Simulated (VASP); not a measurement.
The system is Si4B.

```
Si B
1.0
    -1.86561    2.49771    4.18815
     1.86561   -2.49771    4.18815
     1.86561    2.49771   -4.18815
Si B
4 1
Cartesian
  0.9328 1.2489 -2.0941
  0.9328 -1.2489 2.0941
  -0.9328 1.2489 2.0941
  0.9328 1.2489 2.0941
  0.0000 0.0000 4.1881
```

The cell was generated, and may not be a known phase.

* Program: VASP 6.6.1
* Task: relaxation of cell and atoms
* Functional: PBE
* Potentials or basis: VASP PAW PBE potentials, release 64 (Si, B)
* Cutoff: 500 eV
* k mesh: 5 × 5 × 5
* Occupations: gaussian, width 0.2 eV
* Spin: no spin polarisation

At the start: pressure 49.8 GPa; volume 15.61 Å³/atom.

Question: How do energy, volume and symmetry change on relaxing?

Answer: Over 21 steps the energy falls by 1986.0 meV/atom and the volume is 13.77 Å³/atom (-11.8 %); space group Immm (No. 71, to 0.1 Å) before, I4/mmm (No. 139, to 0.1 Å).

Step by step:
```
step  energy change (eV)  largest force (eV/Å)  pressure (GPa)  volume (Å³)
   1              0.0000                0.0000           49.83        78.06
   2             -5.0013                0.0000          -14.02       129.02
   3             -5.6169                0.0000          -14.54       123.09
   4             -6.2867                0.0000          -15.02       117.47
   5             -7.9580                0.0000           -9.38        98.33
   6             -7.8821                0.0000           -4.09        93.96
   7             -7.9782                0.0000           -8.13        97.01
   8             -7.9782                0.0000           -7.66        96.59
   9             -8.7360                0.0000           -4.91        86.46
  10             -9.1692                0.0000           -0.23        78.31
  11             -9.0644                0.0000           21.44        62.89
  12             -9.3344                0.0000            5.59        72.17
  13             -9.7585                0.0000           -1.17        71.91
  14             -9.8764                0.0000           -1.89        71.48
  15             -9.8834                0.0000           -2.19        70.03
  16             -9.9031                0.0000           -2.74        70.56
  17             -9.9021                0.0000           -2.43        71.07
  18             -9.9046                0.0000           -2.51        70.97
  19             -9.9236                0.0000            1.49        68.00
  20             -9.9274                0.0000            0.27        68.79
  21             -9.9301                0.0000            0.29        68.87
```

Final structure:
```cif
data_structure
_symmetry_space_group_name_H-M 'P 1'
_symmetry_Int_Tables_number 1
_cell_length_a 4.4768
_cell_length_b 4.4768
_cell_length_c 4.4768
_cell_angle_alpha 108.293
_cell_angle_beta 112.916
_cell_angle_gamma 107.262
_cell_volume 68.87
loop_
_atom_site_label
_atom_site_type_symbol
_atom_site_fract_x
_atom_site_fract_y
_atom_site_fract_z
_atom_site_occupancy
Si1 Si 0.00000 0.00000 0.50000 1
Si2 Si 0.00000 0.50000 0.00000 1
Si3 Si 0.50000 0.00000 0.00000 1
Si4 Si 0.50000 0.50000 0.50000 1
B1 B 0.50000 0.50000 0.00000 1
```

Caveat: the k points lie up to 0.35 Å⁻¹ apart in the final cell, too coarse for converged energies and pressures of a metal; an odd number of electrons without spin polarisation forces a metal; a magnetic or distorted state may lie lower.

The PBE cell relaxation behind this (5 atoms in its input) took 7.1 min (wall time) on one MPI rank of Intel Xeon (Emerald Rapids). Command: `mpirun -np 1 vasp_std > vasp.out`. The host was shared with other jobs.
